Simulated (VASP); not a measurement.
# InGaSe (Immm) in VASP: relaxation of cell and atoms with PBE

Aim: the relaxation of cell and atoms of InGaSe with PBE.

Everything below comes from runs of VASP 6.6.1. Logs are shortened: lines on timing, memory, paths and dates and some standing lists are left out, and cuts for length are marked.

## Step 1: The cell of the first run

Symmetry: Immm, No. 71, orthorhombic system. Conventional cell: a = 4.091 Å, b = 5.053 Å, c = 6.710 Å, α = 90.00°, β = 90.00°, γ = 90.00°. Within 3.4 Å of In (site symmetry mmm) lie 2 Ga at 2.53 Å and 6 Se at 3.25 to 3.35 Å. Within 2.7 Å of Ga (site symmetry mmm) lie 2 Se at 2.05 Å and 2 In at 2.53 Å. Se (site symmetry mmm) has 2 Ga at 2.05 Å within 2.7 Å.

The cell was generated, and may not be a known phase.

## Step 2: Relaxation of cell and atoms, PBE

Input file INCAR:

```
SYSTEM = InGaSe
PREC = Accurate ; ENCUT = 500
EDIFF = 1E-7 ; ISMEAR = 0
SIGMA = 0.15 ; LREAL = .False.
LASPH = .True. ; NELM = 120
ALGO = Normal ; ISIF = 3
LWAVE = .False. ; LCHARG = .False.
GGA = PE ; IBRION = 2
NSW = 36 ; EDIFFG = -0.08
GGA_COMPAT = .False. ; NELMIN = 4
```

Input file KPOINTS:

```
regular mesh
0
Gamma
  4 4 4
  0 0 0
```

Input file POSCAR:

```
InGaSe
1.0
   -2.0455822200      2.5263853700      3.3548710200
    2.0455822200     -2.5263853700      3.3548710200
    2.0455822200      2.5263853700     -3.3548710200
In Ga Se
1 1 1
Direct
    0.5000000000      0.0000000000      0.5000000000
    0.0000000000      0.0000000000      0.0000000000
    0.0000000000      0.5000000000      0.5000000000
```

Potentials or basis: VASP PAW PBE potentials, release 64 (In_d, Ga_d, Se).

Launch:

```console
> cat potpaw_PBE.64/In_d/POTCAR potpaw_PBE.64/Ga_d/POTCAR potpaw_PBE.64/Se/POTCAR > POTCAR
> mpirun -np 1 vasp_std > vasp.out
```

OUTCAR:

```text
SYSTEM = InGaSe
   PREC = Accurate
   ENCUT = 500
   EDIFF = 1E-7
   ISMEAR = 0
   LREAL = .False.
   LASPH = .True.
   NELM = 120
   ISIF = 3
   GGA = PE
   IBRION = 2
   NSW = 36
   EDIFFG = -0.08
   NELMIN = 4

 ion  position               nearest neighbor table
   1  0.500  0.000  0.500-   2 2.53   2 2.53   3 3.25   3 3.25   3 3.25   3 3.25   3 3.35   3 3.35

   2  0.000  0.000  0.000-   3 2.05   3 2.05   1 2.53   1 2.53
   3  0.000  0.500  0.500-   2 2.05   2 2.05   1 3.25   1 3.25   1 3.25   1 3.25   1 3.35   1 3.35

  LATTYP: Found a body centered orthorhombic cell.
 ALAT       =     4.0911644400
 B/A-ratio  =     1.2350446466
 C/A-ratio  =     1.6400567952

  Lattice vectors:

 A1 = (  -2.0455822200,   2.5263853700,   3.3548710200)
 A2 = (   2.0455822200,  -2.5263853700,   3.3548710200)
 A3 = (   2.0455822200,   2.5263853700,  -3.3548710200)

Analysis of symmetry for initial positions (statically):
=====================================================================
 Subroutine PRICEL returns:
 Original cell was already a primitive cell.

 Routine SETGRP: Setting up the symmetry group for a
 body centered orthorhombic supercell.

 Subroutine GETGRP returns: Found  8 space group operations
 (whereof  8 operations were pure point group operations)
 out of a pool of  8 trial point group operations.

The static configuration has the point symmetry D_2h.

Analysis of symmetry for dynamics (positions and initial velocities):
=====================================================================
 Subroutine PRICEL returns:
 Original cell was already a primitive cell.

 Routine SETGRP: Setting up the symmetry group for a
 body centered orthorhombic supercell.

 Subroutine GETGRP returns: Found  8 space group operations
 (whereof  8 operations were pure point group operations)
 out of a pool of  8 trial point group operations.

The dynamic configuration has the point symmetry D_2h.

 Subroutine INISYM returns: Found  8 space group operations
 (whereof  8 operations are pure point group operations),
 and found     1 'primitive' translations

----------------------------------------------------------------------------------------

                                     Primitive cell

  volume of cell :      69.3509

  direct lattice vectors                    reciprocal lattice vectors
    -2.045582220  2.526385370  3.354871020     0.000000000  0.197911216  0.149037026
     2.045582220 -2.526385370  3.354871020     0.244429188  0.000000000  0.149037026
     2.045582220  2.526385370 -3.354871020     0.244429188  0.197911216  0.000000000

  length of vectors
     4.671422612  4.671422612  4.671422612     0.247751659  0.286282488  0.314506720

  position of ions in fractional coordinates (direct lattice)
     0.500000000  0.000000000  0.500000000
     0.000000000  0.000000000  0.000000000
     0.000000000  0.500000000  0.500000000

  ion indices of the primitive-cell ions
   primitive index   ion index
                 1           1
                 2           2
                 3           3

----------------------------------------------------------------------------------------

 KPOINTS: regular mesh

Automatic generation of k-mesh.
 Grid dimensions read from file:
 generate k-points for:    4    4    4

 Generating k-lattice:

  Cartesian coordinates                     Fractional coordinates (reciprocal lattice)
     0.000000000  0.049477804  0.037259257     0.250000000  0.000000000  0.000000000
     0.061107297  0.000000000  0.037259257     0.000000000  0.250000000  0.000000000
     0.061107297  0.049477804  0.000000000     0.000000000  0.000000000  0.250000000

  Length of vectors
     0.061937915  0.071570622  0.078626680

  Shift w.r.t. Gamma in fractional coordinates (k-lattice)
     0.000000000  0.000000000  0.000000000

 Subroutine IBZKPT returns following result:
 ===========================================

 Found     18 irreducible k-points:

 Following reciprocal coordinates:
            Coordinates               Weight
  0.000000  0.000000  0.000000      1.000000
  0.250000  0.000000 -0.000000      4.000000
  0.500000  0.000000 -0.000000      2.000000
  0.000000  0.250000  0.000000      4.000000
  0.250000  0.250000  0.000000      8.000000
  0.500000  0.250000  0.000000      8.000000
[... 10 lines left out ...]
 -0.250000 -0.250000  0.250000      2.000000
  0.500000  0.500000  0.500000      1.000000
   k-points           NKPTS =     18   k-points in BZ     NKDIM =     18   number of bands    NBANDS=     20
   number of dos      NEDOS =    301   number of ions     NIONS =      3
   total plane-waves  NPLWV =  46656
   dimension x,y,z NGX =    36 NGY =   36 NGZ =   36
   dimension x,y,z NGXF=    72 NGYF=   72 NGZF=   72
   ions per type =               1   1   1
   NGX,Y,Z   is equivalent  to a cutoff of  12.81, 12.81, 12.81 a.u.
   NGXF,Y,Z  is equivalent  to a cutoff of  25.62, 25.62, 25.62 a.u.
 SYSTEM =  InGaSe
   PREC   = accura    normal or accurate (medium, high low for compatibility)
   ISTART =      0    job   : 0-new  1-cont  2-samecut
   ICHARG =      2    charge: 1-file 2-atom 10-const
   ISPIN  =      1    spin polarized calculation?
   LNONCOLLINEAR =      F non collinear calculations
   LSORBIT =      F    spin-orbit coupling
   LASPH  =      T    aspherical Exc in radial PAW
   ENCUT  =  500.0 eV  36.75 Ry    6.06 a.u.   8.52  8.52  8.52*2*pi/ulx,y,z
   NELM   =    120;   NELMIN=  4; NELMDL= -5     # of ELM steps
   EDIFF  = 0.1E-06   stopping-criterion for ELM
   LREAL  =      F    real-space projection
   EDIFFG = -.8E-01   stopping-criterion for IOM
   NSW    =     36    number of steps for IOM
   IBRION =      2    ionic relax: 0-MD 1-quasi-New 2-CG
   NFREE  =      1    steps in history (QN), initial steepest desc. (CG)
   ISIF   =      3    stress and relaxation
   ISYM   =      2    0-nonsym 1-usesym 2-fastsym
   POTIM  = 0.5000    time-step for ionic-motion
   TEBEG  =    0.0;   TEEND  =   0.0 temperature during run
   PSTRESS=    0.0 pullay stress
   NELECT =      32.0000    total number of electrons
   NUPDOWN=      -1.0000    fix difference up-down
   EMIN   =  10.00;   EMAX   =-10.00  energy-range for DOS
   EFERMI =   0.00;   METHOD = LEGACY
   ISMEAR =     0;   SIGMA  =   0.15  broadening in eV -4-tet -1-fermi 0-gaus
   EFERMI_NEDOS =   21; number of points for ismear=-14 and -15
   IALGO  =     38    algorithm
   IMIX   =      4    mixing-type and parameters
     AMIX     =   0.40;   BMIX     =  1.00
     AMIX_MAG =   1.60;   BMIX_MAG =  1.00
  volume/ion in A,a.u.               =      23.12       156.00
  Fermi-wavevector in a.u.,A,eV,Ry     =   1.265049  2.390596 21.774072  1.600349
  Thomas-Fermi vector in A             =   2.398322
   LORBIT       =      0    0 simple, 1 ext, 2 COOP (PROOUT), +10 PAW based schemes
   GGA     = PE    functional components
   LHFCALC =     F    Hartree Fock is set to
   AEXX    =    0.0000 exact exchange contribution
   IVDW    =     0    specifies the selected vdW correction
   LEPSILON=     F    determine dielectric tensor
   LRPA    =     F    only Hartree local field effects (RPA)
 conjugate gradient relaxation of ions
 non-spin polarized calculation
 Gauss-broadening in eV      SIGMA  =   0.15
  energy-cutoff  :      500.00
  volume of cell :       69.35
 maximum number of plane-waves:      1795
 NGX is ok and might be reduce to    36

--------------------------------------- Ionic step        1  -------------------------------------------

 number of electron      32.0000017 magnetization

 Free energy of the ion-electron system (eV)
  ---------------------------------------------------
  ext. energy  EPLUGINS =         0.00000000
  ---------------------------------------------------
  free energy    TOTEN  =        -5.38267481 eV

  energy without entropy =       -5.36299199  energy(sigma->0) =       -5.37283340

 E-fermi :   6.1270     XC(G=0):  -9.8999

 val. band max:        6.0846758759   @ k =   0.0000   0.2500   0.0000
 cond. band min:       6.2452768669   @ k =   0.2500   0.2500   0.2500
 fundamental gap:      0.1606009909
 Fermi energy:         6.1270416201

 k-point     1 :       0.0000    0.0000    0.0000
  band No.  band energies     occupation
      1     -11.4937      2.00000
      2     -10.0996      2.00000
      3     -10.0118      2.00000
      4      -9.9481      2.00000
      5      -9.8270      2.00000
      6      -8.9114      2.00000
[... 12 lines left out ...]
     19       9.6338      0.00000
     20      10.1028      0.00000
[... 485 lines left out ...]
 POSITION                                       TOTAL-FORCE (eV/Angst)
 -----------------------------------------------------------------------------------
      0.00000      2.75002      0.00000         0.000000     -0.000000      0.000000
     -0.00000      0.00000      0.00000        -0.000000      0.000000     -0.000000
      2.60500      0.00000      0.00000         0.000000      0.000000     -0.000000
 -----------------------------------------------------------------------------------
    total drift:                                0.000000      0.000000     -0.000000

  FREE ENERGIE OF THE ION-ELECTRON SYSTEM (eV)
  ---------------------------------------------------
  free  energy   TOTEN  =        -8.9362000705 eV

  energy  without entropy=       -8.9222174808  energy(sigma->0) =       -8.92920878

[... ionic steps 4 to 7 ...]

--------------------------------------- Ionic step        8  -------------------------------------------

 number of electron      32.0000015 magnetization

------------------------ aborting loop because EDIFF is reached ----------------------------------------

  FORCE on cell =-STRESS in cart. coord.  units (eV):
  Direction    XX          YY          ZZ          XY          YZ          ZX
  --------------------------------------------------------------------------------------
  -------------------------------------------------------------------------------------
  Total        0.4277582     -0.4873192     -0.2630813     -0.0000000      0.0000000      0.0000000
  in kB        7.3036994     -8.3206655     -4.4919457     -0.0000000      0.0000000      0.0000000
  external PRESSURE =      -1.8363039 kB  Pullay stress =       0.0000000 kB

 VOLUME and BASIS-vectors are now :
 -----------------------------------------------------------------------------
  energy-cutoff  :      500.00
  volume of cell :       93.84
      direct lattice vectors                 reciprocal lattice vectors
    -2.610466715  2.837940483  3.166537326     0.000000000  0.176184104  0.157901186
     2.610466715 -2.837940483  3.166537326     0.191536631  0.000000000  0.157901186
     2.610466715  2.837940483 -3.166537326     0.191536631  0.176184104  0.000000000
[... 38 lines left out ...]
 POSITION                                       TOTAL-FORCE (eV/Angst)
 -----------------------------------------------------------------------------------
      0.00000      2.81906      0.00000         0.000000     -0.000000     -0.000000
      0.00000      0.00000      0.00000        -0.000000      0.000000      0.000000
      2.63051      0.00000      0.00000        -0.000000      0.000000      0.000000
 -----------------------------------------------------------------------------------
    total drift:                                0.000000      0.000000     -0.000000

  FREE ENERGIE OF THE ION-ELECTRON SYSTEM (eV)
  ---------------------------------------------------
  free  energy   TOTEN  =        -9.0053725592 eV

  energy  without entropy=       -8.9898357943  energy(sigma->0) =       -8.99760418

--------------------------------------- Ionic step       10  -------------------------------------------

 number of electron      32.0000005 magnetization

 Free energy of the ion-electron system (eV)
  ---------------------------------------------------
  ext. energy  EPLUGINS =         0.00000000
  ---------------------------------------------------
  free energy    TOTEN  =        -9.00633389 eV

  energy without entropy =       -8.99111876  energy(sigma->0) =       -8.99872632

 E-fermi :   3.4456     XC(G=0):  -8.6712

 val. band max:        3.4444728287   @ k =   0.2500   0.5000   0.0000
 cond. band min:       3.5179656755   @ k =  -0.2500   0.5000   0.2500
 fundamental gap:      0.0734928469
 Fermi energy:         3.4455552906

 k-point     1 :       0.0000    0.0000    0.0000
  band No.  band energies     occupation
      1     -11.8438      2.00000
      2     -11.7989      2.00000
      3     -11.7355      2.00000
      4     -11.7100      2.00000
      5     -11.6510      2.00000
      6     -11.2081      2.00000
[... 12 lines left out ...]
     19       6.2887      0.00000
     20       7.8622      0.00000
[... 411 lines left out ...]
 POSITION                                       TOTAL-FORCE (eV/Angst)
 -----------------------------------------------------------------------------------
      2.64141      0.00000      3.11616         0.000000      0.000000     -0.000000
     -2.64141      2.80879      3.11616        -0.000000     -0.000000      0.000000
      2.64141      0.00000      0.00000        -0.000000      0.000000     -0.000000
 -----------------------------------------------------------------------------------
    total drift:                               -0.000000     -0.000000      0.000000

  FREE ENERGIE OF THE ION-ELECTRON SYSTEM (eV)
  ---------------------------------------------------
  free  energy   TOTEN  =        -9.0063338886 eV

  energy  without entropy=       -8.9911187559  energy(sigma->0) =       -8.99872632

 reached required accuracy - stopping structural energy minimisation
```

It took 3 min on 1 thread of Intel Xeon 8481C, shared host; peak memory 0.23 GiB.

Results:

```
Free energy                           : -9.0063 eV
Relaxed volume                        : 30.83 Å³/atom
Relaxed cell                          : a = 4.958 Å, b = 4.958 Å, c = 4.958 Å, α = 115.61°, β = 110.98°, γ = 102.11°
Space group after relaxing (to 0.1 Å) : Immm (No. 71)
Energy gained by relaxing             : 1207.9 meV/atom
Ionic steps                           : 10
Pressure after relaxing               : -0.1 GPa
Band gap on the k mesh                : zero (bands 16 and 17 overlap by 0.95 eV)
```

Stress tensor (GPa, compression positive):
```
-0.12  0.00  0.00
 0.00 -0.37  0.00
 0.00  0.00  0.12
```

The path:
```tsv
step	energy change (eV)	largest force (eV/Å)	pressure (GPa)	volume (Å³)
1	0.0000	0.0000	32.02	69.35
2	-2.9439	0.0000	-4.68	121.56
3	-3.5535	0.0000	-0.20	96.31
4	-3.5543	0.0000	-0.94	98.26
5	-3.5558	0.0000	-0.58	97.31
6	-3.5936	0.0000	-0.51	95.96
7	-3.6154	0.0000	-0.27	94.27
8	-3.6164	0.0000	-0.18	93.84
9	-3.6227	0.0000	-0.16	92.96
10	-3.6237	0.0000	-0.12	92.48
```

Final structure:
```
In Ga Se
1.0
    -2.64141    2.80879    3.11616
     2.64141   -2.80879    3.11616
     2.64141    2.80879   -3.11616
In Ga Se
1 1 1
Cartesian
  2.6414 0.0000 3.1162
  -2.6414 2.8088 3.1162
  2.6414 0.0000 0.0000
```

Levels at points of the mesh, in eV from the Fermi level:
| k point | band 14 | band 15 | band 16 | band 17 | band 18 | band 19 |
| --- | --- | --- | --- | --- | --- | --- |
| (0.00, 0.00, 0.00) | -2.77 | -2.10 | -1.54 | -0.20 | 2.01 | 2.84 |
| (0.50, 0.00, 0.00) | -4.04 | -1.97 | -0.73 | 1.43 | 1.80 | 2.34 |
| (0.00, 0.50, 0.00) | -2.06 | -1.41 | -0.84 | -0.37 | 1.34 | 2.05 |
| (0.50, 0.50, 0.00) | -3.22 | -2.51 | 0.44 | 0.64 | 2.56 | 3.02 |
| (0.50, 0.50, 0.50) | -4.19 | -3.65 | -2.41 | 0.98 | 2.59 | 2.91 |

Caveat: the k points lie up to 0.39 Å⁻¹ apart in the final cell, too coarse for converged energies and pressures of a metal; the volume moved by over 15 % at a fixed basis, so the end points are rough; spin-orbit coupling is left out, which moves the levels of the heavy elements.

The gap in the log of VASP goes by the Fermi energy; the results here count the filled bands.